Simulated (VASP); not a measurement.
Wanted: the native input for a VASP 6.6.1 run.

* Task: single point
* Functional: PBEsol
* Potentials or basis: VASP PAW PBE potentials, release 64 (Si, O, C)
* Cutoff: 520 eV
* k mesh: 2 × 2 × 2, shifted
* Occupations: fermi-dirac, width 0.05 eV
* Spin: no spin polarisation
* Dipole correction: no
* Further INCAR settings: ALGO = Normal; EDIFF = 1e-06; NBANDS = 43

The structure of Si4CO7 (a cell with a defect) lies in POSCAR:

```
Si4CO7
1.0
    4.1943470000      0.0000000000      0.0000000000
    0.0000000000      4.1943470000      0.0000000000
    0.0000000000      0.0000000000      5.3570950000
Si O C
4 7 1
Direct
    0.0038990000      0.0011170000      0.0002080000
    0.0021630000      0.0042830000      0.5022750000
    0.4989450000      0.5009390000      0.2520320000
    0.5004940000      0.5040700000      0.7536550000
    0.3045900000      0.3096260000      0.9983080000
    0.6894850000      0.6896180000      0.9999730000
    0.6970090000      0.6898870000      0.4969390000
    0.1946020000      0.8064910000      0.2505160000
    0.1895900000      0.8071410000      0.7554390000
    0.8153340000      0.1965080000      0.2497160000
    0.8134550000      0.1875510000      0.7545180000
    0.3006580000      0.3028530000      0.4977950000
```

One way to write it, as run:

INCAR

```
SYSTEM = Si4CO7
ALGO     = Normal         ! electronic algorithm
EDIFF    = 1E-6           ! SCF threshold, eV
ENCUT    = 520            ! plane-wave cutoff, eV
GGA      = PS             ! functional
GGA_COMPAT= .FALSE.      
ISIF     = 2              ! what is computed and relaxed
ISMEAR   = -1             ! smearing method
LASPH    = .TRUE.         ! aspherical terms in the spheres
LCHARG   = .FALSE.        ! write CHGCAR
LREAL    = .FALSE.        ! projectors in reciprocal space
LWAVE    = .FALSE.        ! write WAVECAR
NBANDS   = 43             ! bands
NELM     = 120            ! most SCF steps
PREC     = Accurate       ! precision mode
SIGMA    = 0.05           ! smearing width, eV
```

KPOINTS

```
Automatic mesh
0
Gamma
  2 2 2
  0.5 0.5 0.5
```

Potentials or basis: VASP PAW PBE potentials, release 64 (Si, O, C).

Launch:

```bash
$ cat potpaw_PBE.64/Si/POTCAR potpaw_PBE.64/O/POTCAR potpaw_PBE.64/C/POTCAR > POTCAR
$ mpirun -np 1 vasp_std > vasp.out
```

Results of the run:

```json
{
 "Pressure": "17.8 GPa",
 "Largest force": "2.300 eV/Å",
 "Band gap on the k mesh": "1.16 eV"
}
```

Caveat: the k points lie up to 0.75 Å⁻¹ apart; the PAW data sets were made with another functional, which shifts forces and pressure a little.

Wall time 35 s on 1 thread of Intel Xeon 8259CL, with other jobs on the host, peak memory 0.19 GiB.
